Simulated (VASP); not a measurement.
# Ga2BAs3 (P-4m2) in VASP: single point with PBE

Aim: the single point of Ga2BAs3 with PBE.

Everything below comes from runs of VASP 6.6.1. Logs are shortened: lines on timing, memory, paths and dates and some standing lists are left out, and cuts for length are marked.

## 1. The cell of the first run

Symmetry: P-4m2, No. 115, tetragonal system. Conventional cell: a = 3.265 Å, b = 3.265 Å, c = 9.676 Å, α = 90.00°, β = 90.00°, γ = 90.00°. Ga (site symmetry 2mm) has 2 B at 2.85 Å and 7 As at 2.85 to 3.29 Å and 4 Ga at 3.26 Å within 3.8 Å. B (site symmetry -4m2) has 4 As at 2.31 Å and 4 Ga at 2.85 Å within 3.1 Å. Within 3.7 Å of As (site symmetry 2mm) lie 8 As at 2.79 to 3.26 Å and 5 Ga at 2.88 to 3.29 Å. As (site symmetry -4m2) has 4 B at 2.31 Å and 4 Ga at 2.85 Å within 3.1 Å.

The cell was generated, and may not be a known phase.

## 2. Single point, PBE

INCAR reads:

```
SYSTEM = Ga2BAs3
PREC = Accurate ; ENCUT = 500
EDIFF = 1E-6 ; ISMEAR = 0
SIGMA = 0.2 ; LREAL = .FALSE.
LASPH = .TRUE. ; NELM = 120
ALGO = Normal ; ISIF = 2
LWAVE = .FALSE. ; LCHARG = .FALSE.
GGA = PE ; NBANDS = 31
GGA_COMPAT = .FALSE.
```

KPOINTS reads:

```
Automatic mesh
0
G
  4 4 2
  0 0 0
```

POSCAR reads:

```
Ga2BAs3
1.0
    3.2647144341      0.0000000000      0.0000000000
    0.0000000000      3.2647144341      0.0000000000
    0.0000000000      0.0000000000      9.6761581429
Ga B As
2 1 3
Direct
    0.0000000000      0.5000000000      0.7585030493
    0.5000000000      0.0000000000      0.2414969507
    0.0000000000      0.0000000000      0.0000000000
    0.0000000000      0.5000000000      0.4189297013
    0.5000000000      0.0000000000      0.5810702987
    0.5000000000      0.5000000000      0.0000000000
```

Potentials or basis: VASP PAW PBE potentials, release 64 (Ga_d, B, As).

Command:

```bash
$ cat potpaw_PBE.64/Ga_d/POTCAR potpaw_PBE.64/B/POTCAR potpaw_PBE.64/As/POTCAR > POTCAR
$ mpirun -np 1 vasp_std > vasp.out
```

OUTCAR:

```text
SYSTEM = Ga2BAs3
   PREC = Accurate
   ENCUT = 500
   EDIFF = 1E-6
   ISMEAR = 0
   LREAL = .FALSE.
   LASPH = .TRUE.
   NELM = 120
   ISIF = 2
   GGA = PE

 ion  position               nearest neighbor table
   1  0.000  0.500  0.759-   6 2.85   6 2.85   5 2.88   5 2.88   5 2.88   5 2.88
   2  0.500  0.000  0.241-   6 2.85   6 2.85   4 2.88   4 2.88   4 2.88   4 2.88
   3  0.000  0.000  0.000-   6 2.31   6 2.31   6 2.31   6 2.31
   4  0.000  0.500  0.419-   5 2.79   5 2.79   5 2.79   5 2.79   2 2.88   2 2.88   2 2.88   2 2.88

   5  0.500  0.000  0.581-   4 2.79   4 2.79   4 2.79   4 2.79   1 2.88   1 2.88   1 2.88   1 2.88

   6  0.500  0.500  0.000-   3 2.31   3 2.31   3 2.31   3 2.31   2 2.85   1 2.85   1 2.85   2 2.85

  LATTYP: Found a simple tetragonal cell.
 ALAT       =     3.2647144341
 C/A-ratio  =     2.9638604963

  Lattice vectors:

 A1 = (   3.2647144341,   0.0000000000,   0.0000000000)
 A2 = (   0.0000000000,   3.2647144341,   0.0000000000)
 A3 = (   0.0000000000,   0.0000000000,   9.6761581429)

Analysis of symmetry for initial positions (statically):
=====================================================================
 Subroutine PRICEL returns:
 Original cell was already a primitive cell.

 Routine SETGRP: Setting up the symmetry group for a
 simple tetragonal supercell.

 Subroutine GETGRP returns: Found  8 space group operations
 (whereof  8 operations were pure point group operations)
 out of a pool of 16 trial point group operations.

The static configuration has the point symmetry D_2d.

Analysis of symmetry for dynamics (positions and initial velocities):
=====================================================================
 Subroutine PRICEL returns:
 Original cell was already a primitive cell.

 Routine SETGRP: Setting up the symmetry group for a
 simple tetragonal supercell.

 Subroutine GETGRP returns: Found  8 space group operations
 (whereof  8 operations were pure point group operations)
 out of a pool of 16 trial point group operations.

The dynamic configuration has the point symmetry D_2d.

 Subroutine INISYM returns: Found  8 space group operations
 (whereof  8 operations are pure point group operations),
 and found     1 'primitive' translations

----------------------------------------------------------------------------------------

                                     Primitive cell

  volume of cell :     103.1320

  direct lattice vectors                    reciprocal lattice vectors
     3.264714434  0.000000000  0.000000000     0.306305504  0.000000000  0.000000000
     0.000000000  3.264714434  0.000000000     0.000000000  0.306305504  0.000000000
     0.000000000  0.000000000  9.676158143     0.000000000  0.000000000  0.103346802

  length of vectors
     3.264714434  3.264714434  9.676158143     0.306305504  0.306305504  0.103346802

  position of ions in fractional coordinates (direct lattice)
     0.000000000  0.500000000  0.758503049
     0.500000000  0.000000000  0.241496951
     0.000000000  0.000000000  0.000000000
     0.000000000  0.500000000  0.418929701
     0.500000000  0.000000000  0.581070299
     0.500000000  0.500000000  0.000000000

  ion indices of the primitive-cell ions
   primitive index   ion index
                 1           1
                 2           2
                 3           3
                 4           4
                 5           5
                 6           6

----------------------------------------------------------------------------------------

 KPOINTS: Automatic mesh

Automatic generation of k-mesh.
 Grid dimensions read from file:
 generate k-points for:    4    4    2

 Generating k-lattice:

  Cartesian coordinates                     Fractional coordinates (reciprocal lattice)
     0.076576376  0.000000000  0.000000000     0.250000000  0.000000000  0.000000000
     0.000000000  0.076576376  0.000000000     0.000000000  0.250000000  0.000000000
     0.000000000  0.000000000  0.051673401     0.000000000  0.000000000  0.500000000

  Length of vectors
     0.076576376  0.076576376  0.051673401

  Shift w.r.t. Gamma in fractional coordinates (k-lattice)
     0.000000000  0.000000000  0.000000000

 Subroutine IBZKPT returns following result:
 ===========================================

 Found     12 irreducible k-points:

 Following reciprocal coordinates:
            Coordinates               Weight
  0.000000  0.000000  0.000000      1.000000
  0.250000  0.000000  0.000000      4.000000
  0.500000  0.000000  0.000000      2.000000
  0.250000  0.250000  0.000000      4.000000
  0.500000  0.250000  0.000000      4.000000
  0.500000  0.500000  0.000000      1.000000
  0.000000  0.000000  0.500000      1.000000
  0.250000  0.000000  0.500000      4.000000
  0.500000  0.000000  0.500000      2.000000
  0.250000  0.250000  0.500000      4.000000
  0.500000  0.250000  0.500000      4.000000
  0.500000  0.500000  0.500000      1.000000
   k-points           NKPTS =     12   k-points in BZ     NKDIM =     12   number of bands    NBANDS=     31
   number of dos      NEDOS =    301   number of ions     NIONS =      6
   total plane-waves  NPLWV =  41472
   dimension x,y,z NGX =    24 NGY =   24 NGZ =   72
   dimension x,y,z NGXF=    48 NGYF=   48 NGZF=  144
   ions per type =               2   1   3
   NGX,Y,Z   is equivalent  to a cutoff of  12.22, 12.22, 12.37 a.u.
   NGXF,Y,Z  is equivalent  to a cutoff of  24.44, 24.44, 24.74 a.u.
 SYSTEM =  Ga2BAs3
   PREC   = accura    normal or accurate (medium, high low for compatibility)
   ISTART =      0    job   : 0-new  1-cont  2-samecut
   ICHARG =      2    charge: 1-file 2-atom 10-const
   ISPIN  =      1    spin polarized calculation?
   LNONCOLLINEAR =      F non collinear calculations
   LSORBIT =      F    spin-orbit coupling
   LASPH  =      T    aspherical Exc in radial PAW
   ENCUT  =  500.0 eV  36.75 Ry    6.06 a.u.   5.95  5.95 17.64*2*pi/ulx,y,z
   NELM   =    120;   NELMIN=  2; NELMDL= -5     # of ELM steps
   EDIFF  = 0.1E-05   stopping-criterion for ELM
   LREAL  =      F    real-space projection
   EDIFFG = 0.1E-04   stopping-criterion for IOM
   NSW    =      0    number of steps for IOM
   IBRION =     -1    ionic relax: 0-MD 1-quasi-New 2-CG
   NFREE  =      0    steps in history (QN), initial steepest desc. (CG)
   ISIF   =      2    stress and relaxation
   ISYM   =      2    0-nonsym 1-usesym 2-fastsym
   POTIM  = 0.5000    time-step for ionic-motion
   TEBEG  =    0.0;   TEEND  =   0.0 temperature during run
   PSTRESS=    0.0 pullay stress
   NELECT =      44.0000    total number of electrons
   NUPDOWN=      -1.0000    fix difference up-down
   EMIN   =  10.00;   EMAX   =-10.00  energy-range for DOS
   EFERMI =   0.00;   METHOD = LEGACY
   ISMEAR =     0;   SIGMA  =   0.20  broadening in eV -4-tet -1-fermi 0-gaus
   EFERMI_NEDOS =   21; number of points for ismear=-14 and -15
   IALGO  =     38    algorithm
   IMIX   =      4    mixing-type and parameters
     AMIX     =   0.40;   BMIX     =  1.00
     AMIX_MAG =   1.60;   BMIX_MAG =  1.00
  volume/ion in A,a.u.               =      17.19       115.99
  Fermi-wavevector in a.u.,A,eV,Ry     =   1.232427  2.328950 20.665573  1.518877
  Thomas-Fermi vector in A             =   2.367198
   LORBIT       =      0    0 simple, 1 ext, 2 COOP (PROOUT), +10 PAW based schemes
   GGA     = PE    functional components
   LHFCALC =     F    Hartree Fock is set to
   AEXX    =    0.0000 exact exchange contribution
   IVDW    =     0    specifies the selected vdW correction
   LEPSILON=     F    determine dielectric tensor
   LRPA    =     F    only Hartree local field effects (RPA)
 non-spin polarized calculation
 Gauss-broadening in eV      SIGMA  =   0.20
  energy-cutoff  :      500.00
  volume of cell :      103.13
 maximum number of plane-waves:      2656
 NGX is ok and might be reduce to    24

 number of electron      44.0000035 magnetization

 Free energy of the ion-electron system (eV)
  ---------------------------------------------------
  ext. energy  EPLUGINS =         0.00000000
  ---------------------------------------------------
  free energy    TOTEN  =       -23.59392904 eV

  energy without entropy =      -23.56171880  energy(sigma->0) =      -23.57782392

 E-fermi :   6.2412     XC(G=0): -10.8567

 val. band max:        6.2272723546   @ k =   0.2500   0.2500   0.5000
 cond. band min:       6.4043619496   @ k =   0.5000   0.0000   0.5000
 fundamental gap:      0.1770895951
 Fermi energy:         6.2412398998

 k-point     1 :       0.0000    0.0000    0.0000
  band No.  band energies     occupation
      1      -8.9321      2.00000
      2      -8.8605      2.00000
      3      -8.8599      2.00000
      4      -8.8254      2.00000
      5      -8.7781      2.00000
      6      -8.7781      2.00000
[... 23 lines left out ...]
     30      12.6527      0.00000
     31      12.6641      0.00000

 k-point     2 :       0.2500    0.0000    0.0000
  band No.  band energies     occupation
      1      -8.8655      2.00000
      2      -8.8423      2.00000
      3      -8.8363      2.00000
      4      -8.8172      2.00000
      5      -8.8138      2.00000
      6      -8.7933      2.00000
[... 23 lines left out ...]
     30      12.4008      0.00000
     31      12.7514      0.00000

 k-point     3 :       0.5000    0.0000    0.0000
  band No.  band energies     occupation
      1      -8.8861      2.00000
      2      -8.8548      2.00000
      3      -8.8328      2.00000
      4      -8.8298      2.00000
      5      -8.7733      2.00000
      6      -8.7727      2.00000
[... 295 lines left out ...]
     30      10.5288      0.00000
     31      12.3627      0.00000

 k-point    12 :       0.5000    0.5000    0.5000
  band No.  band energies     occupation
      1      -8.8530      2.00000
      2      -8.8530      2.00000
      3      -8.8506      2.00000
      4      -8.8357      2.00000
      5      -8.8181      2.00000
      6      -8.8180      2.00000
[... 23 lines left out ...]
     30       9.7200      0.00000
     31      10.0675      0.00000

------------------------ aborting loop because EDIFF is reached ----------------------------------------

  FORCE on cell =-STRESS in cart. coord.  units (eV):
  Direction    XX          YY          ZZ          XY          YZ          ZX
  --------------------------------------------------------------------------------------
  -------------------------------------------------------------------------------------
  Total        0.0884842      0.0884842      0.4259217      0.0000000      0.0000000      0.0000000
  in kB        1.3746203      1.3746203      6.6167841      0.0000000      0.0000000      0.0000000
  external PRESSURE =       3.1220082 kB  Pullay stress =       0.0000000 kB

 VOLUME and BASIS-vectors are now :
 -----------------------------------------------------------------------------
  energy-cutoff  :      500.00
  volume of cell :      103.13
      direct lattice vectors                 reciprocal lattice vectors
     3.264714434  0.000000000  0.000000000     0.306305504  0.000000000  0.000000000
     0.000000000  3.264714434  0.000000000     0.000000000  0.306305504  0.000000000
     0.000000000  0.000000000  9.676158143     0.000000000  0.000000000  0.103346802

 POSITION                                       TOTAL-FORCE (eV/Angst)
 -----------------------------------------------------------------------------------
      0.00000      1.63236      7.33940         0.000000     -0.000000     -0.041630
      1.63236      0.00000      2.33676         0.000000      0.000000      0.041630
      0.00000      0.00000      0.00000         0.000000     -0.000000     -0.000000
      0.00000      1.63236      4.05363         0.000000     -0.000000      0.040045
      1.63236      0.00000      5.62253         0.000000     -0.000000     -0.040045
      1.63236      1.63236      0.00000        -0.000000     -0.000000     -0.000000
 -----------------------------------------------------------------------------------
    total drift:                                0.000000      0.000000      0.000000

  FREE ENERGIE OF THE ION-ELECTRON SYSTEM (eV)
  ---------------------------------------------------
  free  energy   TOTEN  =       -23.5939290389 eV

  energy  without entropy=      -23.5617188025  energy(sigma->0) =      -23.57782392
```

It took 46 s on 1 thread of Intel Xeon 8481C, shared host; peak memory 0.2 GiB.

Results:

| Quantity | Value |
| --- | --- |
| Free energy | -23.5939 eV |
| Pressure | 0.3 GPa |
| Largest force | 0.042 eV/Å |
| Band gap on the k mesh | zero (bands 22 and 23 overlap by 3.25 eV) |

Forces on the atoms (eV/Å):
```
Ga   0.000  0.000 -0.042
Ga   0.000  0.000  0.042
B    0.000  0.000  0.000
As   0.000  0.000  0.040
As   0.000  0.000 -0.040
As   0.000  0.000  0.000
```

Stress tensor (GPa, compression positive):
```
0.14 0.00 0.00
0.00 0.14 0.00
0.00 0.00 0.66
```

Levels at points of the mesh, in eV from the Fermi level:
| k point | band 18 | band 19 | band 20 | band 21 | band 22 | band 23 | band 24 | band 25 | band 26 | band 27 |
| --- | --- | --- | --- | --- | --- | --- | --- | --- | --- | --- |
| (0.00, 0.00, 0.00) | -2.07 | -1.18 | -1.18 | -0.98 | -0.15 | 2.22 | 2.22 | 2.59 | 3.49 | 4.10 |
| (0.50, 0.00, 0.00) | -3.36 | -2.93 | -2.42 | 0.82 | 0.95 | 1.63 | 1.64 | 2.60 | 2.71 | 2.86 |
| (0.50, 0.50, 0.00) | -5.52 | -3.44 | -3.43 | -3.43 | -2.94 | -0.75 | -0.75 | -0.59 | 0.17 | 0.99 |
| (0.00, 0.00, 0.50) | -2.57 | -1.22 | -1.22 | -0.94 | 0.44 | 1.69 | 2.37 | 2.37 | 3.43 | 4.57 |
| (0.50, 0.00, 0.50) | -4.53 | -0.66 | -0.22 | 0.16 | 0.44 | 0.83 | 0.96 | 1.62 | 1.63 | 2.84 |
| (0.50, 0.50, 0.50) | -5.85 | -3.28 | -3.28 | -2.45 | -2.33 | -2.29 | -1.24 | -1.15 | -1.15 | 3.33 |

Caveat: the k points lie up to 0.48 Å⁻¹ apart, too coarse for converged energies and pressures of a metal.

The gap in the log of VASP goes by the Fermi energy; the results here count the filled bands.